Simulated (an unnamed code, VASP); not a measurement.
Two plane-wave programs on TiO2

Contents of POSCAR:

```
TiO2
1.0
    0.0645545470      2.4613817874      2.4613817874
    2.4613817874      0.0645545470      2.4613817874
    2.4613817874      2.4613817874      0.0645545470
Ti O
1 2
Direct
    0.0000000000      0.0000000000      0.0000000000
    0.2490957144      0.2490957144      0.2490957144
    0.7509042856      0.7509042856      0.7509042856
```

INCAR.step1

```
  PREC = Accurate
  ENCUT = 520
  ISMEAR = 0
  SIGMA = 0.01
  LREAL = False
  LASPH = True
  NELM = 60
  NBANDS = 19
  GGA = PE
  ALGO = Normal
  EDIFF = 1E-4
  LWAVE = True
  LCHARG = False
```

The input INCAR.step2:

```
  PREC = Accurate
  ENCUT = 520
  EDIFF = 1E-6
  ISMEAR = 0
  SIGMA = 0.01
  LREAL = False
  LASPH = True
  NELM = 60
  ALGO = Normal
  ISIF = 2
  LWAVE = False
  LCHARG = False
  METAGGA = R2SCAN
  LMIXTAU = True
  NBANDS = 19
  ISTART = 1
```

Contents of KPOINTS:

```
Automatic mesh
0
Gamma
  10 10 10
```

Input for the unnamed code:

```yaml
crystal:
  lattice:
    - [0.064554547, 2.4613817874, 2.4613817874]
    - [2.4613817874, 0.064554547, 2.4613817874]
    - [2.4613817874, 2.4613817874, 0.064554547]
  atoms:
    - { symbol: Ti, position: [0.0, 0.0, 0.0] }
    - { symbol: O, position: [0.2490957144, 0.2490957144, 0.2490957144] }
    - { symbol: O, position: [0.7509042856, 0.7509042856, 0.7509042856] }
kpoints:
  mp_grid: { grid: [10, 10, 10] }
  band_path:
    path:
      - [0.0, 0.0, 0.0]
      - [0.5, 0.0, 0.5]
      - [0.625, 0.25, 0.625]
      - [0.375, 0.375, 0.75]
      - [0.5, 0.5, 0.5]
      - [0.5, 0.25, 0.75]
    npoints: 1
hamiltonian:
  xc: r2scan
scf:
  occupations: { method: fixed }
  n_extra_bands: 4
output:
  forces: true
  stress: true
  eigenvalues: true
```

Change from the starting cell: shear_111 strain +4.0%.

Alike in both runs: task single point; functional r2SCAN; k mesh 10 × 10 × 10; no spin polarisation.

|  | VASP | unnamed code |
| --- | --- | --- |
| version | VASP 6.6.1 | unnamed code |
| potentials or method | VASP PAW PBE potentials, release 64 (Ti_sv, O) | plane waves, PAW |
| plane-wave cutoff (eV) | 520 | 500 |
| occupations | gaussian, width 0.01 eV | fixed |
| valence electrons in the cell | 24 | 24 |

The unnamed code gave:

```
gap on the k mesh at the Fermi level (eV)                     : 1.47
pressure (GPa)                                                : -9.8
traceless stress, the component that is largest in VASP (GPa) : -0.70
rms of the force components (eV/Å)                            : 0.000
```

Task: Estimate VASP's values.

Result: gap on the k mesh at the Fermi level (eV): 1.51; pressure (GPa): -8.5; traceless stress, the component that is largest in VASP (GPa): -0.78; rms of the force components (eV/Å): 0.005.

VASP's potentials were made for PBE, not for r2SCAN. Atom by atom the forces differ by 0.005 eV/Å (rms over components).

How long it took:

|  | unnamed code | VASP |
| --- | --- | --- |
| wall time | 2.5 s | not given |
| run on | 4 threads | 1 core |
| processor | not recorded | AMD EPYC 7571 |
| launch command | `dft run input.yaml --threads 4 --pin off --max-ram 3686MiB --backend cpu --events-out ev --progress --plain --runs-dir out` | `mpirun -np 1 vasp_std > vasp.out` |

Each time is that of a single run on a host shared with other jobs, which can slow it. A time includes anything else that the run computed. The unnamed code was a development build. These times show the scale of the cost.
